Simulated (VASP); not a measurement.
# Al3B2W (Immm) in VASP: single point with PBE

Aim: the single point of Al3B2W with PBE.

Everything below comes from runs of VASP 6.6.1. Logs are shortened: lines on timing, memory, paths and dates and some standing lists are left out, and cuts for length are marked.

## (1) The cell of the first run

It takes space group Immm (No. 71, orthorhombic). Conventional cell: a = 3.533 Å, b = 5.158 Å, c = 9.077 Å, α = 90.00°, β = 90.00°, γ = 90.00°. Within 2.8 Å of Al (site symmetry mmm) lie 4 B at 2.14 Å and 2 Al at 2.55 Å and 2 W at 2.58 Å. Within 2.9 Å of Al (site symmetry mm2) lie 4 B at 2.22 to 2.69 Å and 1 Al at 2.55 Å and 2 W at 2.66 Å. B (site symmetry mm2) has 6 Al at 2.14 to 2.69 Å and 1 B at 2.42 Å within 2.8 Å. Within 3.7 Å of W (site symmetry mmm) lie 10 Al at 2.58 to 3.63 Å and 10 B at 3.33 to 3.35 Å and 2 W at 3.53 Å.

The cell was generated, and may not be a known phase.

## (2) Single point, PBE

File INCAR:

```
SYSTEM = Al3B2W
  PREC = Accurate
  ENCUT = 500
  EDIFF = 1E-6
  ISMEAR = 0
  SIGMA = 0.2
  LREAL = .FALSE.
  LASPH = .TRUE.
  NELM = 120
  ALGO = Normal
  ISIF = 2
  LWAVE = .FALSE.
  LCHARG = .TRUE.
  GGA = PE
  LELF = .TRUE.
  LVHAR = .TRUE.
  NBANDS = 24
  GGA_COMPAT = .FALSE.
```

File KPOINTS:

```
regular mesh
0
G
  6 6 6
  0 0 0
```

File POSCAR:

```
Al3B2W
1.0
   -1.7664531822      2.5787668650      4.5387300082
    1.7664531822     -2.5787668650      4.5387300082
    1.7664531822      2.5787668650     -4.5387300082
Al B W
3 2 1
Direct
    0.0000000000      0.0000000000      0.0000000000
    0.7185785223      0.7185785223      0.0000000000
    0.2814214777      0.2814214777      0.0000000000
    0.1332015463      0.6332015463      0.5000000000
    0.8667984537      0.3667984537      0.5000000000
    0.5000000000      0.0000000000      0.5000000000
```

Potentials or basis: VASP PAW PBE potentials, release 64 (Al, B, W_sv).

The run is started by

```console
$ cat potpaw_PBE.64/Al/POTCAR potpaw_PBE.64/B/POTCAR potpaw_PBE.64/W_sv/POTCAR > POTCAR
$ mpirun -np 1 vasp_std > vasp.out
```

OUTCAR:

```text
SYSTEM = Al3B2W
   PREC = Accurate
   ENCUT = 500
   EDIFF = 1E-6
   ISMEAR = 0
   LREAL = .FALSE.
   LASPH = .TRUE.
   NELM = 120
   ISIF = 2
   GGA = PE

 ion  position               nearest neighbor table
   1  0.000  0.000  0.000-   4 2.14   5 2.14   4 2.14   5 2.14   3 2.55   2 2.55   6 2.58   6 2.58

   2  0.719  0.719  0.000-   5 2.22   5 2.22   1 2.55   6 2.66   6 2.66   4 2.69   4 2.69   3 3.18
                             3 3.18   3 3.18   3 3.18
   3  0.281  0.281  0.000-   4 2.22   4 2.22   1 2.55   6 2.66   6 2.66   5 2.69   5 2.69   2 3.18
                             2 3.18   2 3.18   2 3.18
   4  0.133  0.633  0.500-   1 2.14   1 2.14   3 2.22   3 2.22   2 2.69   2 2.69
   5  0.867  0.367  0.500-   1 2.14   1 2.14   2 2.22   2 2.22   3 2.69   3 2.69
   6  0.500  0.000  0.500-   1 2.58   1 2.58   3 2.66   2 2.66   3 2.66   2 2.66

  LATTYP: Found a body centered orthorhombic cell.
 ALAT       =     3.5329063644
 B/A-ratio  =     1.4598557669
 C/A-ratio  =     2.5694029448

  Lattice vectors:

 A1 = (  -1.7664531822,   2.5787668650,   4.5387300082)
 A2 = (   1.7664531822,  -2.5787668650,   4.5387300082)
 A3 = (   1.7664531822,   2.5787668650,  -4.5387300082)

Analysis of symmetry for initial positions (statically):
=====================================================================
 Subroutine PRICEL returns:
 Original cell was already a primitive cell.

 Routine SETGRP: Setting up the symmetry group for a
 body centered orthorhombic supercell.

 Subroutine GETGRP returns: Found  8 space group operations
 (whereof  8 operations were pure point group operations)
 out of a pool of  8 trial point group operations.

The static configuration has the point symmetry D_2h.

Analysis of symmetry for dynamics (positions and initial velocities):
=====================================================================
 Subroutine PRICEL returns:
 Original cell was already a primitive cell.

 Routine SETGRP: Setting up the symmetry group for a
 body centered orthorhombic supercell.

 Subroutine GETGRP returns: Found  8 space group operations
 (whereof  8 operations were pure point group operations)
 out of a pool of  8 trial point group operations.

The dynamic configuration has the point symmetry D_2h.

 Subroutine INISYM returns: Found  8 space group operations
 (whereof  8 operations are pure point group operations),
 and found     1 'primitive' translations

[... 94 lines left out ...]
   ISTART =      0    job   : 0-new  1-cont  2-samecut
   ICHARG =      2    charge: 1-file 2-atom 10-const
   ISPIN  =      1    spin polarized calculation?
   LNONCOLLINEAR =      F non collinear calculations
   LSORBIT =      F    spin-orbit coupling
   LASPH  =      T    aspherical Exc in radial PAW
   ENCUT  =  500.0 eV  36.75 Ry    6.06 a.u.  10.05 10.05 10.05*2*pi/ulx,y,z
   NELM   =    120;   NELMIN=  2; NELMDL= -5     # of ELM steps
   EDIFF  = 0.1E-05   stopping-criterion for ELM
   LREAL  =      F    real-space projection
[... 7 lines left out ...]
   TEBEG  =    0.0;   TEEND  =   0.0 temperature during run
   PSTRESS=    0.0 pullay stress
   NELECT =      29.0000    total number of electrons
   NUPDOWN=      -1.0000    fix difference up-down
   EMIN   =  10.00;   EMAX   =-10.00  energy-range for DOS
   EFERMI =   0.00;   METHOD = LEGACY
   ISMEAR =     0;   SIGMA  =   0.20  broadening in eV -4-tet -1-fermi 0-gaus
   EFERMI_NEDOS =   21; number of points for ismear=-14 and -15
   IALGO  =     38    algorithm
   IMIX   =      4    mixing-type and parameters
     AMIX     =   0.40;   BMIX     =  1.00
     AMIX_MAG =   1.60;   BMIX_MAG =  1.00
  volume/ion in A,a.u.               =      13.78        93.02
  Fermi-wavevector in a.u.,A,eV,Ry     =   1.154440  2.181575 18.132911  1.332731
  Thomas-Fermi vector in A             =   2.291076
   LORBIT       =      0    0 simple, 1 ext, 2 COOP (PROOUT), +10 PAW based schemes
   GGA     = PE    functional components
   LHFCALC =     F    Hartree Fock is set to
   AEXX    =    0.0000 exact exchange contribution
   IVDW    =     0    specifies the selected vdW correction
   LEPSILON=     F    determine dielectric tensor
   LRPA    =     F    only Hartree local field effects (RPA)
 non-spin polarized calculation
 Gauss-broadening in eV      SIGMA  =   0.20
  energy-cutoff  :      500.00
  volume of cell :       82.70
 maximum number of plane-waves:      2124
   NGX = 21   NGY = 21   NGZ = 21

 number of electron      29.0000000 magnetization

 Free energy of the ion-electron system (eV)
  ---------------------------------------------------
  ext. energy  EPLUGINS =         0.00000000
  ---------------------------------------------------
  free energy    TOTEN  =       -32.05022379 eV

  energy without entropy =      -31.95687449  energy(sigma->0) =      -32.00354914

 E-fermi :   7.6986     XC(G=0): -11.0321

 val. band max:        7.6969694617   @ k =  -0.3333   0.5000   0.3333
 cond. band min:       7.7022404578   @ k =   0.3333  -0.1667   0.1667
 fundamental gap:      0.0052709961
 Fermi energy:         7.6986094049

 k-point     1 :       0.0000    0.0000    0.0000
  band No.  band energies     occupation
      1     -66.1447      2.00000
      2     -30.3981      2.00000
      3     -30.3598      2.00000
      4     -30.3494      2.00000
      5      -4.0369      2.00000
      6       0.6961      2.00000
[... 637 lines left out ...]
     23      13.2895      0.00000
     24      13.7914      0.00000

 [... further k-points ...]
[... 5 lines left out ...]
  --------------------------------------------------------------------------------------
  -------------------------------------------------------------------------------------
  Total       -0.1270964      0.3311251     -0.1248237     -0.0000000      0.0000000      0.0000000
  in kB       -2.4622684      6.4149626     -2.4182378     -0.0000000      0.0000000      0.0000000
  external PRESSURE =       0.5114855 kB  Pullay stress =       0.0000000 kB

 VOLUME and BASIS-vectors are now :
 -----------------------------------------------------------------------------
  energy-cutoff  :      500.00
  volume of cell :       82.70
      direct lattice vectors                 reciprocal lattice vectors
    -1.766453182  2.578766865  4.538730008     0.000000000  0.193891122  0.110162975
     1.766453182 -2.578766865  4.538730008     0.283053072  0.000000000  0.110162975
     1.766453182  2.578766865 -4.538730008     0.283053072  0.193891122  0.000000000

 POSITION                                       TOTAL-FORCE (eV/Angst)
 -----------------------------------------------------------------------------------
      0.00000      0.00000      0.00000        -0.000000      0.000000      0.000000
      0.00000      0.00000      6.52287        -0.000000      0.000000      0.032793
      0.00000      0.00000      2.55459         0.000000     -0.000000     -0.032793
      1.76645      0.00000      1.20913        -0.000000      0.000000      0.011440
      0.00000      2.57877      3.32960         0.000000     -0.000000     -0.011440
      0.00000      2.57877      0.00000        -0.000000      0.000000     -0.000000
 -----------------------------------------------------------------------------------
    total drift:                               -0.000000     -0.000000      0.000000

  FREE ENERGIE OF THE ION-ELECTRON SYSTEM (eV)
  ---------------------------------------------------
  free  energy   TOTEN  =       -32.0502237895 eV

  energy  without entropy=      -31.9568744942  energy(sigma->0) =      -32.00354914
```

OSZICAR:

```text
N       E                     dE             d eps       ncg     rms          rms(c)
DAV:   1     0.137290028577E+03    0.13729E+03   -0.13864E+04  2496   0.104E+03
DAV:   2    -0.281031825396E+02   -0.16539E+03   -0.15622E+03  2416   0.260E+02
DAV:   3    -0.351858440490E+02   -0.70827E+01   -0.67219E+01  2896   0.488E+01
DAV:   4    -0.353214677719E+02   -0.13562E+00   -0.13521E+00  2448   0.655E+00
DAV:   5    -0.353235654936E+02   -0.20977E-02   -0.20974E-02  2888   0.949E-01    0.150E+01
DAV:   6    -0.344496975815E+02    0.87387E+00   -0.32852E+01  2464   0.241E+01    0.848E+00
DAV:   7    -0.321489729725E+02    0.23007E+01   -0.15381E+01  2456   0.164E+01    0.474E+00
DAV:   8    -0.320671472125E+02    0.81826E-01   -0.46608E-01  2640   0.344E+00    0.241E+00
DAV:   9    -0.320533071882E+02    0.13840E-01   -0.89366E-02  2512   0.170E+00    0.807E-01
DAV:  10    -0.320503042809E+02    0.30029E-02   -0.90768E-03  2592   0.574E-01    0.218E-01
DAV:  11    -0.320502197896E+02    0.84491E-04   -0.73054E-04  2736   0.162E-01    0.547E-02
DAV:  12    -0.320502246036E+02   -0.48139E-05   -0.22464E-05  2856   0.327E-02    0.170E-02
DAV:  13    -0.320502237895E+02    0.81402E-06   -0.36417E-06  2360   0.121E-02
   1 F= -.32050224E+02 E0= -.32003549E+02  d E =-.933493E-01
```

stdout:

```text
POSCAR found type information on POSCAR AlB W
 POSCAR found :  3 types and       6 ions
 scaLAPACK will be used
 LDA part: xc-table for (Slater+PW92), standard interpolation
 POSCAR, INCAR and KPOINTS ok, starting setup
 FFT: planning ... GRIDC
 FFT: planning ... GRID_SOFT
 FFT: planning ... GRID
 WAVECAR not read
 entering main loop
```

It took 1.8 min on 1 thread of Intel Xeon 8481C, shared host; peak memory 0.29 GiB.

Results:

```yaml
Free_energy: -32.0502 eV
Pressure: 0.1 GPa
Largest_force: 0.033 eV/Å
Band_gap_on_the_k_mesh: zero (an odd number of electrons rules out a gap without spin polarisation)
```

Forces on the atoms (eV/Å):
```
Al   0.000  0.000  0.000
Al   0.000  0.000  0.033
Al   0.000  0.000 -0.033
B    0.000  0.000  0.011
B    0.000  0.000 -0.011
W    0.000  0.000  0.000
```

Caveat: spin-orbit coupling is left out, which moves the levels of the heavy elements.
